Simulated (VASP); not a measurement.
# Sb in VASP: further runs

Aim: see how the results for Sb move with the level of theory and the settings. Levels: LDA, PBE+D3(BJ). Tasks: single point.

Everything below comes from runs of VASP 6.6.1. Logs are shortened: lines on timing, memory, paths and dates and some standing lists are left out, and cuts for length are marked.

## Step 1: The cell of the first run

The cell holds a slab with vacuum, 4 atoms: a = 4.159 Å, b = 4.159 Å, c = 34.740 Å, α = 90.00°, β = 90.00°, γ = 120.00°.

## Step 2: Single point, LDA

Contents of INCAR:

```
SYSTEM = Sb
  PREC = Accurate
  ENCUT = 400
  EDIFF = 1E-6
  ISMEAR = 0
  SIGMA = 0.02
  LREAL = .FALSE.
  LASPH = .TRUE.
  NELM = 120
  ALGO = Normal
  ISIF = 2
  LWAVE = .FALSE.
  LCHARG = .FALSE.
  LDIPOL = .TRUE.
  IDIPOL = 3
  DIPOL = 0.5 0.5 0.445
  NBANDS = 18
  GGA_COMPAT = .FALSE.
  NELMDL = -8
```

Contents of KPOINTS:

```
regular mesh
0
G
  9 9 1
  0 0 0
```

Contents of POSCAR:

```
Sb
1.0
    4.1593943651      0.0000000000      0.0000000000
   -2.0796971826      3.6021411846      0.0000000000
    0.0000000000      0.0000000000     34.7397308296
Sb
4
Direct
    0.3333333333      0.6666666667      0.4129768303
    0.0000000000      0.0000000000      0.3683109861
    1.0000000000      1.0000000000      0.5223041710
    0.6666666667      0.3333333333      0.4776383268
```

Potentials or basis: VASP PAW LDA potentials, release 64 (Sb).

The run is started by

```
> cat potpaw_LDA.64/Sb/POTCAR > POTCAR
> mpirun -np 1 vasp_std > vasp.out
```

OUTCAR:

```text
SYSTEM = Sb
   PREC = Accurate
   ENCUT = 400
   EDIFF = 1E-6
   ISMEAR = 0
   LREAL = .FALSE.
   LASPH = .TRUE.
   NELM = 120
   ISIF = 2
   NELMDL = -8

 ion  position               nearest neighbor table
   1  0.333  0.667  0.413-   2 2.86   2 2.86   2 2.86   4 3.29   4 3.29   4 3.29
   2  0.000  0.000  0.368-   1 2.86   1 2.86   1 2.86
   3  0.000  0.000  0.522-   4 2.86   4 2.86   4 2.86
   4  0.667  0.333  0.478-   3 2.86   3 2.86   3 2.86   1 3.29   1 3.29   1 3.29

  LATTYP: Found a hexagonal cell.
 ALAT       =     4.1593943651
 C/A-ratio  =     8.3521127790

  Lattice vectors:

 A1 = (   4.1593943651,   0.0000000000,   0.0000000000)
 A2 = (  -2.0796971826,   3.6021411846,   0.0000000000)
 A3 = (   0.0000000000,   0.0000000000,  34.7397308296)

Analysis of symmetry for initial positions (statically):
=====================================================================
 Subroutine PRICEL returns:
 Original cell was already a primitive cell.

 Routine SETGRP: Setting up the symmetry group for a
 hexagonal supercell.

 Subroutine GETGRP returns: Found 12 space group operations
 (whereof  6 operations were pure point group operations)
 out of a pool of 24 trial point group operations.

The static configuration has the point symmetry C_3v.
 The point group associated with its full space group is D_3d.

Analysis of symmetry for dynamics (positions and initial velocities):
=====================================================================
 Subroutine PRICEL returns:
 Original cell was already a primitive cell.

 Routine SETGRP: Setting up the symmetry group for a
 hexagonal supercell.

 Subroutine GETGRP returns: Found 12 space group operations
 (whereof  6 operations were pure point group operations)
 out of a pool of 24 trial point group operations.

The dynamic configuration has the point symmetry C_3v.
 The point group associated with its full space group is D_3d.

 Subroutine INISYM returns: Found 12 space group operations
 (whereof  6 operations are pure point group operations),
 and found     1 'primitive' translations

----------------------------------------------------------------------------------------

                                     Primitive cell

  volume of cell :     520.4959

  direct lattice vectors                    reciprocal lattice vectors
     4.159394365  0.000000000  0.000000000     0.240419617  0.138806331  0.000000000
    -2.079697183  3.602141185  0.000000000     0.000000000  0.277612661  0.000000000
     0.000000000  0.000000000 34.739730830     0.000000000  0.000000000  0.028785485

  length of vectors
     4.159394365  4.159394365 34.739730830     0.277612661  0.277612661  0.028785485

  position of ions in fractional coordinates (direct lattice)
     0.333333333  0.666666667  0.412976830
     0.000000000  0.000000000  0.368310986
     0.000000000  0.000000000  0.522304171
     0.666666667  0.333333333  0.477638327

  ion indices of the primitive-cell ions
   primitive index   ion index
                 1           1
                 2           2
                 3           3
                 4           4

----------------------------------------------------------------------------------------

 KPOINTS: regular mesh

Automatic generation of k-mesh.
 Grid dimensions read from file:
 generate k-points for:    9    9    1

 Generating k-lattice:

  Cartesian coordinates                     Fractional coordinates (reciprocal lattice)
     0.026713291  0.015422926  0.000000000     0.111111111  0.000000000  0.000000000
     0.000000000  0.030845851  0.000000000     0.000000000  0.111111111  0.000000000
     0.000000000  0.000000000  0.028785485     0.000000000  0.000000000  1.000000000

  Length of vectors
     0.030845851  0.030845851  0.028785485

  Shift w.r.t. Gamma in fractional coordinates (k-lattice)
     0.000000000  0.000000000  0.000000000

 Subroutine IBZKPT returns following result:
 ===========================================

 Found     12 irreducible k-points:

 Following reciprocal coordinates:
            Coordinates               Weight
  0.000000  0.000000  0.000000      1.000000
  0.111111 -0.000000  0.000000      6.000000
  0.222222 -0.000000  0.000000      6.000000
  0.333333 -0.000000  0.000000      6.000000
  0.444444 -0.000000  0.000000      6.000000
  0.111111  0.111111  0.000000      6.000000
  0.222222  0.111111  0.000000     12.000000
  0.333333  0.111111  0.000000     12.000000
  0.444444  0.111111  0.000000      6.000000
  0.222222  0.222222  0.000000      6.000000
  0.333333  0.222222  0.000000     12.000000
  0.333333  0.333333  0.000000      2.000000
   k-points           NKPTS =     12   k-points in BZ     NKDIM =     12   number of bands    NBANDS=     18
   number of dos      NEDOS =    301   number of ions     NIONS =      4
   total plane-waves  NPLWV = 188160
   dimension x,y,z NGX =    28 NGY =   28 NGZ =  240
   dimension x,y,z NGXF=    56 NGYF=   56 NGZF=  480
   ions per type =               4
   NGX,Y,Z   is equivalent  to a cutoff of  11.19, 11.19, 11.49 a.u.
   NGXF,Y,Z  is equivalent  to a cutoff of  22.38, 22.38, 22.97 a.u.
 SYSTEM =  Sb
   PREC   = accura    normal or accurate (medium, high low for compatibility)
   ISTART =      0    job   : 0-new  1-cont  2-samecut
   ICHARG =      2    charge: 1-file 2-atom 10-const
   ISPIN  =      1    spin polarized calculation?
   LNONCOLLINEAR =      F non collinear calculations
   LSORBIT =      F    spin-orbit coupling
   LASPH  =      T    aspherical Exc in radial PAW
   ENCUT  =  400.0 eV  29.40 Ry    5.42 a.u.   6.78  6.78 56.65*2*pi/ulx,y,z
   NELM   =    120;   NELMIN=  2; NELMDL= -8     # of ELM steps
   EDIFF  = 0.1E-05   stopping-criterion for ELM
   LREAL  =      F    real-space projection
   EDIFFG = 0.1E-04   stopping-criterion for IOM
   NSW    =      0    number of steps for IOM
   IBRION =     -1    ionic relax: 0-MD 1-quasi-New 2-CG
   NFREE  =      0    steps in history (QN), initial steepest desc. (CG)
   ISIF   =      2    stress and relaxation
   ISYM   =      2    0-nonsym 1-usesym 2-fastsym
   POTIM  = 0.5000    time-step for ionic-motion
   TEBEG  =    0.0;   TEEND  =   0.0 temperature during run
   PSTRESS=    0.0 pullay stress
   NELECT =      20.0000    total number of electrons
   NUPDOWN=      -1.0000    fix difference up-down
   EMIN   =  10.00;   EMAX   =-10.00  energy-range for DOS
   EFERMI =   0.00;   METHOD = LEGACY
   ISMEAR =     0;   SIGMA  =   0.02  broadening in eV -4-tet -1-fermi 0-gaus
   EFERMI_NEDOS =   21; number of points for ismear=-14 and -15
   IALGO  =     38    algorithm
   IMIX   =      4    mixing-type and parameters
     AMIX     =   0.40;   BMIX     =  1.00
     AMIX_MAG =   1.60;   BMIX_MAG =  1.00
  volume/ion in A,a.u.               =     130.12       878.12
  Fermi-wavevector in a.u.,A,eV,Ry     =   0.552432  1.043946  4.152246  0.305181
  Thomas-Fermi vector in A             =   1.584869
   LORBIT       =      0    0 simple, 1 ext, 2 COOP (PROOUT), +10 PAW based schemes
   GGA     = CA    functional components
   LHFCALC =     F    Hartree Fock is set to
   AEXX    =    0.0000 exact exchange contribution
   IVDW    =     0    specifies the selected vdW correction
   LEPSILON=     F    determine dielectric tensor
   LRPA    =     F    only Hartree local field effects (RPA)
 non-spin polarized calculation
 Gauss-broadening in eV      SIGMA  =   0.02
  energy-cutoff  :      400.00
  volume of cell :      520.50
 maximum number of plane-waves:      9494
 NGX is ok and might be reduce to    28

 dipolmoment           0.000000      0.000000     -0.000003 electrons x Angstroem

 number of electron      19.9999999 magnetization

 dipolmoment           0.000000      0.000000      0.000003 electrons x Angstroem

 Free energy of the ion-electron system (eV)
  ---------------------------------------------------
  ext. energy  EPLUGINS =         0.00000000
  ---------------------------------------------------
  free energy    TOTEN  =       -18.63521831 eV

  energy without entropy =      -18.63521831  energy(sigma->0) =      -18.63521831

 E-fermi :  -1.5569     XC(G=0):  -2.6677

 val. band max:       -1.6924492677   @ k =   0.1111  -0.0000   0.0000
 cond. band min:      -1.4574546614   @ k =   0.0000   0.0000   0.0000
 fundamental gap:      0.2349946062
 Fermi energy:        -1.5569317096

 k-point     1 :       0.0000    0.0000    0.0000
  band No.  band energies     occupation
      1     -14.4308      2.00000
      2     -13.5909      2.00000
      3      -9.8195      2.00000
      4      -7.5856      2.00000
      5      -3.3860      2.00000
      6      -3.0774      2.00000
[... 10 lines left out ...]
     17       2.0789      0.00000
     18       2.2508      0.00000

 k-point     2 :       0.1111   -0.0000    0.0000
  band No.  band energies     occupation
      1     -14.2981      2.00000
      2     -13.4652      2.00000
      3      -9.7683      2.00000
      4      -7.7418      2.00000
      5      -4.2057      2.00000
      6      -3.7970      2.00000
[... 10 lines left out ...]
     17       2.3242      0.00000
     18       2.3456      0.00000

 k-point     3 :       0.2222   -0.0000    0.0000
  band No.  band energies     occupation
      1     -13.9051      2.00000
      2     -13.0992      2.00000
      3      -9.7070      2.00000
      4      -8.3233      2.00000
      5      -5.6265      2.00000
      6      -4.5220      2.00000
[... 160 lines left out ...]
 k-point    11 :       0.3333    0.2222    0.0000
  band No.  band energies     occupation
      1     -12.1186      2.00000
      2     -11.7009      2.00000
      3     -10.7542      2.00000
      4     -10.4445      2.00000
      5      -6.5815      2.00000
      6      -6.0215      2.00000
[... 10 lines left out ...]
     17       2.9058      0.00000
     18       4.0674      0.00000

 k-point    12 :       0.3333    0.3333    0.0000
  band No.  band energies     occupation
      1     -11.3928      2.00000
      2     -11.3928      2.00000
      3     -11.1813      2.00000
      4     -11.0145      2.00000
      5      -6.5495      2.00000
      6      -6.5495      2.00000
[... 10 lines left out ...]
     17       4.1060      0.00000
     18       4.2959      0.00000

------------------------ aborting loop because EDIFF is reached ----------------------------------------

 vacuum level on the upper side and lower side of the slab       (xc-potential included)        -0.006        -0.006

  FORCE on cell =-STRESS in cart. coord.  units (eV):
  Direction    XX          YY          ZZ          XY          YZ          ZX
  --------------------------------------------------------------------------------------
  -------------------------------------------------------------------------------------
  Total        0.2613629      0.2613629      0.2789596     -0.0000000      0.0000000     -0.0000000
  in kB        0.8045207      0.8045207      0.8586865     -0.0000000      0.0000000     -0.0000000
  external PRESSURE =       0.8225760 kB  Pullay stress =       0.0000000 kB

 VOLUME and BASIS-vectors are now :
 -----------------------------------------------------------------------------
  energy-cutoff  :      400.00
  volume of cell :      520.50
      direct lattice vectors                 reciprocal lattice vectors
     4.159394365  0.000000000  0.000000000     0.240419617  0.138806331  0.000000000
    -2.079697183  3.602141185  0.000000000     0.000000000  0.277612661  0.000000000
     0.000000000  0.000000000 34.739730830     0.000000000  0.000000000  0.028785485

 POSITION                                       TOTAL-FORCE (eV/Angst)
 -----------------------------------------------------------------------------------
     -0.00000      2.40143     14.34670        -0.000000      0.000000      0.118913
      0.00000      0.00000     12.79502        -0.000000      0.000000     -0.103795
      0.00000      0.00000     18.14471         0.000000     -0.000000      0.103795
      2.07970      1.20071     16.59303         0.000000     -0.000000     -0.118913
 -----------------------------------------------------------------------------------
    total drift:                               -0.000000      0.000000      0.000043

  FREE ENERGIE OF THE ION-ELECTRON SYSTEM (eV)
  ---------------------------------------------------
  free  energy   TOTEN  =       -18.6352183095 eV

  energy  without entropy=      -18.6352183095  energy(sigma->0) =      -18.63521831

 vacuum level on the upper side and lower side of the slab         2.673         2.673
```

Wall time 1.9 min (1 thread of Intel Xeon 8481C, shared host); peak memory 0.34 GiB.

Results:

| Property | Result |
| --- | --- |
| Free energy | -18.6352 eV |
| Largest force | 0.119 eV/Å |

Forces in eV/Å, atoms in the order of the input:
```
Sb   0.000  0.000  0.119
Sb   0.000  0.000 -0.104
Sb   0.000  0.000  0.104
Sb   0.000  0.000 -0.119
```

Caveat: spin-orbit coupling is left out, which moves the levels of the heavy elements.

(Continued in part 2 of 2.)
